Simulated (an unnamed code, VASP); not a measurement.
# Two plane-wave programs on Ge3Te2S

```
CELL_PARAMETERS angstrom
3.47229 2.00473 4.46196
-3.47229 2.00473 4.46196
0.00000 -4.00945 4.46196
ATOMIC_POSITIONS crystal
Ge 0.00000 0.00000 0.50000
Ge 0.50000 0.00000 0.00000
Ge 0.00000 0.50000 0.00000
Te 0.15115 0.15115 0.15115
Te 0.84885 0.84885 0.84885
S 0.00000 0.00000 0.00000
```

Alike in both runs: task relaxation of cell and atoms; functional PBE; k mesh 3 × 3 × 3; occupations gaussian, width 0.1 eV; no spin polarisation.

|  | VASP | unnamed code |
| --- | --- | --- |
| version | VASP 6.6.1 | unnamed code |
| potentials or method | VASP PAW PBE potentials, release 64 (Ge_d, Te, S) | scalar-relativistic, plane waves, PAW |
| plane-wave cutoff (eV) | 620 | 420 |
| valence electrons in the cell | 60 | 80 |

|  | VASP | unnamed code | unnamed code less VASP |
| --- | --- | --- | --- |
| gap on the k mesh at the Fermi level, each at its own relaxed structure (eV) | none | none | - |
| relaxed volume (Å³/atom) | 24.31 | 24.39 | +0.084 |
| relaxed length of the cell vector where the two differ most in proportion (Å) | 5.373 | 5.378 | +0.0050 |

A gap of «none» marks a metal or a gap that the smearing closes. VASP's potentials hold 60 valence electrons a cell and the unnamed code's 80, so a difference there can come from the potentials and not from the codes.

The k mesh is coarse, so the values compare programs but aren't converged. Neither program's run includes spin-orbit coupling. Noted on VASP's run: the volume moved by over 15 %.

Run times:

|  | VASP | unnamed code |
| --- | --- | --- |
| wall time | not given | 94 s |
| run on | 4 cores (one MPI rank each) | 1 thread |
| processor | Intel Xeon 6975P-C (Granite Rapids) | Intel Xeon at 2.7 GHz |
| launch command | `mpirun -np 4 vasp_std > vasp.out` | `dft run input.yaml --threads 1 --pin off --max-ram 2560MiB --backend cpu --events-out ev --progress --plain --runs-dir out` |

Each time is that of a single run on a host shared with other jobs, which can slow it. The unnamed code's time covers its whole relaxation, of 21 steps. The unnamed code was a development build.
